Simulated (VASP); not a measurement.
# GaAs (F-43m) in VASP: single point with r2SCAN+rVV10

Aim: the single point of GaAs with r2SCAN+rVV10.

All numbers are computed with VASP 6.6.1; they aren't measurements. Logs are shortened: lines on timing, memory, paths and dates and some standing lists are left out, and cuts for length are marked.

## 1. The cell of the first run

It takes space group F-43m (No. 216, cubic). Conventional cell: a = 5.645 Å, b = 5.645 Å, c = 5.645 Å, α = 90.00°, β = 90.00°, γ = 90.00°. Within 3.2 Å of Ga (site symmetry -43m) lie 4 As at 2.44 Å. As (site symmetry -43m) has 4 Ga at 2.44 Å within 3.2 Å.

## 2. Single point, r2SCAN+rVV10

Contents of POSCAR:

```
GaAs
1.0
    0.0000000000      2.8224809141      2.8224809141
    2.8224809141      0.0000000000      2.8224809141
    2.8224809141      2.8224809141      0.0000000000
Ga As
1 1
Direct
    0.0000000000      0.0000000000      0.0000000000
    0.2500000000      0.2500000000      0.2500000000
```

Contents of INCAR.step1:

```
PREC     = Accurate       # precision mode
ENCUT    = 550            # plane-wave cutoff, eV
ISMEAR   = 0              # smearing method
SIGMA    = 0.02           # smearing width, eV
LREAL    = F              # projectors in reciprocal space
LASPH    = T              # aspherical terms in the spheres
NELM     = 120            # most SCF steps
NBANDS   = 16             # bands
GGA      = PE             # functional
ALGO     = Normal         # electronic algorithm
EDIFF    = 1E-5           # SCF threshold, eV
LWAVE    = T              # write WAVECAR
LCHARG   = F              # write CHGCAR
GGA_COMPAT= F
```

Contents of INCAR.step2:

```
PREC     = Accurate       # precision mode
ENCUT    = 550            # plane-wave cutoff, eV
EDIFF    = 1E-6           # SCF threshold, eV
ISMEAR   = 0              # smearing method
SIGMA    = 0.02           # smearing width, eV
LREAL    = F              # projectors in reciprocal space
LASPH    = T              # aspherical terms in the spheres
NELM     = 120            # most SCF steps
ALGO     = Normal         # electronic algorithm
ISIF     = 2              # what is computed and relaxed
LWAVE    = F              # write WAVECAR
LCHARG   = F              # write CHGCAR
METAGGA  = R2SCAN         # meta-GGA
LMIXTAU  = T            
LUSE_VDW = T            
IVDW_NL  = 2            
BPARAM   = 11.95        
CPARAM   = 0.0093       
NBANDS   = 16             # bands
ISTART   = 1            
GGA_COMPAT= F
```

Contents of KPOINTS:

```
regular mesh
0
Gamma
  8 8 8
```

Potentials or basis: VASP PAW PBE potentials, release 64 (Ga_d, As).

Started as:

```bash
> cat potpaw_PBE.64/Ga_d/POTCAR potpaw_PBE.64/As/POTCAR > POTCAR
> cp INCAR.step1 INCAR
> mpirun -np 1 vasp_std > vasp.out
> cp INCAR.step2 INCAR
> mpirun -np 1 vasp_std > vasp.out
```

OUTCAR:

```text
PREC = Accurate
   ENCUT = 550
   EDIFF = 1E-6
   ISMEAR = 0
   LREAL = F
   LASPH = T
   NELM = 120
   ISIF = 2
   METAGGA = R2SCAN
   IVDW_NL = 2
   BPARAM = 11.95
   ISTART = 1

 ion  position               nearest neighbor table
   1  0.000  0.000  0.000-   2 2.44   2 2.44   2 2.44   2 2.44
   2  0.250  0.250  0.250-   1 2.44   1 2.44   1 2.44   1 2.44

  LATTYP: Found a face centered cubic cell.
 ALAT       =     5.6449618282

  Lattice vectors:

 A1 = (   0.0000000000,   2.8224809141,   2.8224809141)
 A2 = (   2.8224809141,   0.0000000000,   2.8224809141)
 A3 = (   2.8224809141,   2.8224809141,   0.0000000000)

Analysis of symmetry for initial positions (statically):
=====================================================================
 Subroutine PRICEL returns:
 Original cell was already a primitive cell.

 Routine SETGRP: Setting up the symmetry group for a
 face centered cubic supercell.

 Subroutine GETGRP returns: Found 24 space group operations
 (whereof 24 operations were pure point group operations)
 out of a pool of 48 trial point group operations.

The static configuration has the point symmetry T_d .

Analysis of symmetry for dynamics (positions and initial velocities):
=====================================================================
 Subroutine PRICEL returns:
 Original cell was already a primitive cell.

 Routine SETGRP: Setting up the symmetry group for a
 face centered cubic supercell.

 Subroutine GETGRP returns: Found 24 space group operations
 (whereof 24 operations were pure point group operations)
 out of a pool of 48 trial point group operations.

The dynamic configuration has the point symmetry T_d .

 Subroutine INISYM returns: Found 24 space group operations
 (whereof 24 operations are pure point group operations),
 and found     1 'primitive' translations

----------------------------------------------------------------------------------------

                                     Primitive cell

  volume of cell :      44.9700

  direct lattice vectors                    reciprocal lattice vectors
     0.000000000  2.822480914  2.822480914    -0.177149116  0.177149116  0.177149116
     2.822480914  0.000000000  2.822480914     0.177149116 -0.177149116  0.177149116
     2.822480914  2.822480914  0.000000000     0.177149116  0.177149116 -0.177149116

  length of vectors
     3.991590788  3.991590788  3.991590788     0.306831270  0.306831270  0.306831270

  position of ions in fractional coordinates (direct lattice)
     0.000000000  0.000000000  0.000000000
     0.250000000  0.250000000  0.250000000

  ion indices of the primitive-cell ions
   primitive index   ion index
                 1           1
                 2           2

----------------------------------------------------------------------------------------

 KPOINTS: regular mesh

Automatic generation of k-mesh.
 Grid dimensions read from file:
 generate k-points for:    8    8    8

 Generating k-lattice:

  Cartesian coordinates                     Fractional coordinates (reciprocal lattice)
    -0.022143640  0.022143640  0.022143640     0.125000000  0.000000000  0.000000000
     0.022143640 -0.022143640  0.022143640     0.000000000  0.125000000  0.000000000
     0.022143640  0.022143640 -0.022143640     0.000000000  0.000000000  0.125000000

  Length of vectors
     0.038353909  0.038353909  0.038353909

  Shift w.r.t. Gamma in fractional coordinates (k-lattice)
     0.000000000  0.000000000  0.000000000

 Subroutine IBZKPT returns following result:
 ===========================================

 Found     29 irreducible k-points:

 Following reciprocal coordinates:
            Coordinates               Weight
  0.000000  0.000000  0.000000      1.000000
  0.125000  0.000000  0.000000      8.000000
  0.250000  0.000000  0.000000      8.000000
  0.375000  0.000000  0.000000      8.000000
  0.500000  0.000000  0.000000      4.000000
  0.125000  0.125000  0.000000      6.000000
[... 16 lines left out ...]
  0.500000  0.250000  0.125000     48.000000
 -0.375000  0.250000  0.125000     24.000000
 [... further k-points ...]
   k-points           NKPTS =     29   k-points in BZ     NKDIM =     29   number of bands    NBANDS=     16
   number of dos      NEDOS =    301   number of ions     NIONS =      2
   total plane-waves  NPLWV =  32768
   dimension x,y,z NGX =    32 NGY =   32 NGZ =   32
   dimension x,y,z NGXF=    64 NGYF=   64 NGZF=   64
   ions per type =               1   1
   NGX,Y,Z   is equivalent  to a cutoff of  13.33, 13.33, 13.33 a.u.
   NGXF,Y,Z  is equivalent  to a cutoff of  26.66, 26.66, 26.66 a.u.
 SYSTEM =  unknown system
   PREC   = accura    normal or accurate (medium, high low for compatibility)
   ISTART =      1    job   : 0-new  1-cont  2-samecut
   ICHARG =      0    charge: 1-file 2-atom 10-const
   ISPIN  =      1    spin polarized calculation?
   LNONCOLLINEAR =      F non collinear calculations
   LSORBIT =      F    spin-orbit coupling
   LASPH  =      T    aspherical Exc in radial PAW
   ENCUT  =  550.0 eV  40.42 Ry    6.36 a.u.   7.63  7.63  7.63*2*pi/ulx,y,z
   NELM   =    120;   NELMIN=  2; NELMDL=  0     # of ELM steps
   EDIFF  = 0.1E-05   stopping-criterion for ELM
   LREAL  =      F    real-space projection
   EDIFFG = 0.1E-04   stopping-criterion for IOM
   NSW    =      0    number of steps for IOM
   IBRION =     -1    ionic relax: 0-MD 1-quasi-New 2-CG
   NFREE  =      0    steps in history (QN), initial steepest desc. (CG)
   ISIF   =      2    stress and relaxation
   ISYM   =      2    0-nonsym 1-usesym 2-fastsym
   POTIM  = 0.5000    time-step for ionic-motion
   TEBEG  =    0.0;   TEEND  =   0.0 temperature during run
   PSTRESS=    0.0 pullay stress
   NELECT =      18.0000    total number of electrons
   NUPDOWN=      -1.0000    fix difference up-down
   EMIN   =  10.00;   EMAX   =-10.00  energy-range for DOS
   EFERMI =   0.00;   METHOD = LEGACY
   ISMEAR =     0;   SIGMA  =   0.02  broadening in eV -4-tet -1-fermi 0-gaus
   EFERMI_NEDOS =   21; number of points for ismear=-14 and -15
   IALGO  =     38    algorithm
   IMIX   =      4    mixing-type and parameters
     AMIX     =   0.40;   BMIX     =  1.00
     AMIX_MAG =   1.60;   BMIX_MAG =  1.00
  volume/ion in A,a.u.               =      22.49       151.74
  Fermi-wavevector in a.u.,A,eV,Ry     =   1.206493  2.279940 19.804971  1.455624
  Thomas-Fermi vector in A             =   2.342158
   LORBIT       =      0    0 simple, 1 ext, 2 COOP (PROOUT), +10 PAW based schemes
   METAGGA = R2SCAN    functional components
   LHFCALC =     F    Hartree Fock is set to
   AEXX    =    0.0000 exact exchange contribution
   IVDW_NL    =     2    kernel type
   BPARAM     =11.9500
   IVDW    =     0    specifies the selected vdW correction
   LEPSILON=     F    determine dielectric tensor
   LRPA    =     F    only Hartree local field effects (RPA)
 non-spin polarized calculation
 Gauss-broadening in eV      SIGMA  =   0.02
  energy-cutoff  :      550.00
  volume of cell :       44.97
 maximum number of plane-waves:      1363
 NGX is ok and might be reduce to    32

 number of electron      18.0000010 magnetization

 Free energy of the ion-electron system (eV)
  ---------------------------------------------------
  ext. energy  EPLUGINS =         0.00000000
  ---------------------------------------------------
  free energy    TOTEN  =       -26.50129243 eV

  energy without entropy =      -26.50129243  energy(sigma->0) =      -26.50129243

 E-fermi :   3.8326     XC(G=0): -10.3346

 val. band max:        3.7154161681   @ k =   0.0000   0.0000   0.0000
 cond. band min:       4.7347695961   @ k =   0.0000   0.0000   0.0000
 fundamental gap:      1.0193534281
 Fermi energy:         3.8326054570

 k-point     1 :       0.0000    0.0000    0.0000
  band No.  band energies     occupation
      1     -11.5153      2.00000
      2     -11.5153      2.00000
      3     -11.5153      2.00000
      4     -11.4239      2.00000
      5     -11.4239      2.00000
      6      -9.5384      2.00000
[... 8 lines left out ...]
     15      14.3401      0.00000
     16      14.3401      0.00000

 k-point     2 :       0.1250    0.0000    0.0000
  band No.  band energies     occupation
      1     -11.5312      2.00000
      2     -11.5114      2.00000
      3     -11.5114      2.00000
      4     -11.4240      2.00000
      5     -11.4240      2.00000
      6      -9.3439      2.00000
[... 8 lines left out ...]
     15      13.4787      0.00000
     16      13.4787      0.00000

 k-point     3 :       0.2500    0.0000    0.0000
  band No.  band energies     occupation
      1     -11.5652      2.00000
      2     -11.5029      2.00000
      3     -11.5029      2.00000
      4     -11.4235      2.00000
      5     -11.4235      2.00000
      6      -8.8025      2.00000
[... 8 lines left out ...]
     15      13.2394      0.00000
     16      13.2394      0.00000

 k-point     4 :       0.3750    0.0000    0.0000
  band No.  band energies     occupation
      1     -11.5947      2.00000
      2     -11.4959      2.00000
      3     -11.4959      2.00000
      4     -11.4214      2.00000
      5     -11.4214      2.00000
      6      -8.0781      2.00000
[... 8 lines left out ...]
     15      14.4810      0.00000
     16      14.4810      0.00000
[... 324 lines left out ...]
 k-point    22 :       0.3750    0.2500    0.1250
  band No.  band energies     occupation
      1     -11.5901      2.00000
      2     -11.4927      2.00000
      3     -11.4896      2.00000
      4     -11.4325      2.00000
      5     -11.4183      2.00000
      6      -8.3474      2.00000
[... 8 lines left out ...]
     15      15.2788      0.00000
     16      15.8198      0.00000

 k-point    23 :       0.5000    0.2500    0.1250
  band No.  band energies     occupation
      1     -11.6085      2.00000
      2     -11.4882      2.00000
      3     -11.4823      2.00000
      4     -11.4312      2.00000
      5     -11.4187      2.00000
      6      -7.6774      2.00000
[... 8 lines left out ...]
     15      15.1963      0.00000
     16      16.6772      0.00000

 k-point    24 :      -0.3750    0.2500    0.1250
  band No.  band energies     occupation
      1     -11.6154      2.00000
      2     -11.4872      2.00000
      3     -11.4795      2.00000
      4     -11.4287      2.00000
      5     -11.4201      2.00000
      6      -7.3021      2.00000
[... 8 lines left out ...]
     15      15.9657      0.00000
     16      16.5920      0.00000

 [... further k-points ...]

------------------------ aborting loop because EDIFF is reached ----------------------------------------

  FORCE on cell =-STRESS in cart. coord.  units (eV):
  Direction    XX          YY          ZZ          XY          YZ          ZX
  --------------------------------------------------------------------------------------
  -------------------------------------------------------------------------------------
  Total        0.0600373      0.0600373      0.0600373      0.0000000      0.0000000      0.0000000
  in kB        2.1389880      2.1389880      2.1389880      0.0000000      0.0000000      0.0000000
  external PRESSURE =       2.1389880 kB  Pullay stress =       0.0000000 kB

 VOLUME and BASIS-vectors are now :
 -----------------------------------------------------------------------------
  energy-cutoff  :      550.00
  volume of cell :       44.97
      direct lattice vectors                 reciprocal lattice vectors
     0.000000000  2.822480914  2.822480914    -0.177149116  0.177149116  0.177149116
     2.822480914  0.000000000  2.822480914     0.177149116 -0.177149116  0.177149116
     2.822480914  2.822480914  0.000000000     0.177149116  0.177149116 -0.177149116

 POSITION                                       TOTAL-FORCE (eV/Angst)
 -----------------------------------------------------------------------------------
      0.00000      0.00000      0.00000        -0.000000      0.000000     -0.000000
      1.41124      1.41124      1.41124         0.000000     -0.000000      0.000000
 -----------------------------------------------------------------------------------
    total drift:                               -0.000001     -0.000001     -0.000001

  FREE ENERGIE OF THE ION-ELECTRON SYSTEM (eV)
  ---------------------------------------------------
  free  energy   TOTEN  =       -26.5012924285 eV

  energy  without entropy=      -26.5012924285  energy(sigma->0) =      -26.50129243
```

It took 77 s on 1 thread of Intel Xeon 8481C, shared host; peak memory 0.33 GiB.

Results:

| Quantity | Value |
| --- | --- |
| Free energy | -26.5013 eV |
| Pressure | 0.2 GPa |
| Band gap on the k mesh | 1.02 eV |

Caveat: the PAW data sets were made with another functional, which shifts forces and pressure a little. A k mesh can miss the band edges.
